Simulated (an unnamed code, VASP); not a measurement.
## One calculation of Sr, two programs

```
CELL_PARAMETERS angstrom
0.00000 3.01772 3.01772
3.01772 0.00000 3.01772
3.01772 3.01772 0.00000
ATOMIC_POSITIONS crystal
Sr 0.00000 0.00000 0.00000
```

Alike in both runs: functional PBE; k mesh 12 × 12 × 12; occupations fermi-dirac, width 0.05 eV; no spin polarisation.

The unnamed code relaxed the structure, and its values are those at the end. VASP's run is a single point on that final structure, the one shown.

|  | VASP | unnamed code |
| --- | --- | --- |
| version | VASP 6.6.1 | unnamed code |
| potentials or method | VASP PAW PBE potentials, release 64 (Sr_sv), cutoff 520 eV | all-electron LAPW, scalar-relativistic |

```csv
,VASP,unnamed code,unnamed code less VASP
pressure (GPa),0.0,0.0,0.00
```

The unnamed code ran all-electron here, and VASP with PAW potentials.

Time and hardware:

- unnamed code: 10 s of wall time on 1 thread of an Arm Neoverse N1, started by `dft run input.yaml --threads 1 --pin off --max-ram 3072MiB --backend cpu --events-out ev --progress --plain --runs-dir out`.

Each time is that of a single run on a host shared with other jobs, which can slow it. The unnamed code's time covers its whole relaxation, of 2 steps. The unnamed code was a development build. These times show the scale of the cost.
